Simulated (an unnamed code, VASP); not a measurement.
# Two plane-wave programs on FeO

```
CELL_PARAMETERS angstrom
1.50493 0.86887 2.49465
-1.50493 0.86887 2.49465
0.00000 -1.73774 2.49465
ATOMIC_POSITIONS crystal
Fe 0.00000 0.00000 0.00000
O 0.50000 0.50000 0.50000
```

Change from the starting cell: volume scaled by 0.975, PAW files.

Alike in both runs: task electric field gradients; functional PBE; k mesh 16 × 16 × 16; occupations fermi-dirac, width 0.03 eV; collinear spin.

```csv
,VASP,unnamed code
version,VASP 6.6.1,unnamed code
potentials or method,"VASP PAW PBE potentials, release 64 (Fe, O)","PAW with the unnamed code's default frozen-core files, scalar-relativistic"
plane-wave cutoff (eV),520,420
valence electrons in the cell,14,22
```

VASP gave:

- pressure (GPa): 4.3
- traceless stress, the component that is largest in VASP (GPa): -0.63
- net moment per atom (μB): 2.00
- size of the moment on the site where the two differ most (μB): 3.62
- size of Vzz on the site where it differs most (V/Å²): 1.4

Task: What did the unnamed code give for the same quantities?

Result: Pressure (GPa): 4.2; traceless stress, the component that is largest in VASP (GPa): -0.60; net moment per atom (μB): 2.00; size of the moment on the site where the two differ most (μB): 3.44; size of Vzz on the site where it differs most (V/Å²): 0.9.

Site moments also hang on the region over which each program counts them. The functional is the same, so the differences come from potentials, cutoffs and numerics. VASP's potentials hold 14 valence electrons a cell and the unnamed code's 22, so a difference there can come from the potentials and not from the codes.
